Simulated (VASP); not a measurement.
# ErAlS2: single point with PBE

Crystal: ErAlS2.

```xyz
4
Lattice="3.5106 0.0000 0.0000 -1.7553 3.0403 0.0000 0.0000 0.0000 8.5533" Properties=species:S:1:pos:R:3 pbc="T T T"
Er    0.0000    0.0000    4.2767
Al    0.0000    0.0000    0.0000
S     0.0000    0.0000    2.1093
S     0.0000    0.0000    6.4440
```

The cell was built from a structure type or drawn by symmetry, and may not be a known phase.

| Property | Result |
| --- | --- |
| Program | VASP 6.6.1 |
| Task | single point |
| Functional | PBE |
| Potentials or basis | VASP PAW PBE potentials, release 64 (Er_3, Al, S), 4f in core |
| Cutoff | 500 eV |
| k mesh | 6 × 6 × 2 |
| Occupations | gaussian, width 0.1 eV |
| Spin | no spin polarisation |

```json
{
  "Pressure": "21.1 GPa",
  "Largest force": "5.158 eV/Å",
  "Band gap on the k mesh": "zero (bands 12 and 13 overlap by 1.20 eV)"
}
```

Forces on the atoms (eV/Å):
```
Er   0.000  0.000  0.000
Al   0.000  0.000  0.000
S    0.000  0.000 -5.158
S    0.000  0.000  5.158
```

Stress tensor (GPa, compression positive):
```
 6.39  0.00  0.00
 0.00  6.39  0.00
 0.00  0.00 50.37
```

Levels at points of the mesh, in eV from the Fermi level:
```
           k point  band 9  band 10  band 11  band 12  band 13  band 14  band 15  band 16
(0.00, 0.00, 0.00)   -0.90    -0.90    -0.55    -0.29    -0.29     2.80     2.80     5.45
(0.50, 0.00, 0.00)   -2.17    -1.66    -1.14    -0.46     0.02     1.74     2.14     4.32
(0.00, 0.00, 0.50)   -0.99    -0.99    -0.14    -0.14     0.72     2.80     2.80     4.79
(0.50, 0.00, 0.50)   -3.64    -1.79    -0.91    -0.76    -0.46     2.80     3.23     3.58
```

Wall time 15 s on 1 thread of AMD EPYC 9R45 96-Core Processor (Zen 5), with other jobs on the host, peak memory 0.19 GiB.

Caveat: the k points lie up to 0.37 Å⁻¹ apart, too coarse for converged energies and pressures of a metal; spin-orbit coupling is left out, which moves the levels of the heavy elements; the 4f electrons are frozen in the core, so they carry no moment and show no levels; the run has no spin polarisation; forces of over 1 eV/Å act on the atoms, so gaps and moduli don't describe the material at rest. With open d or f shells a metallic result of PBE can be an artefact of self-interaction; +U or a hybrid may open a gap.
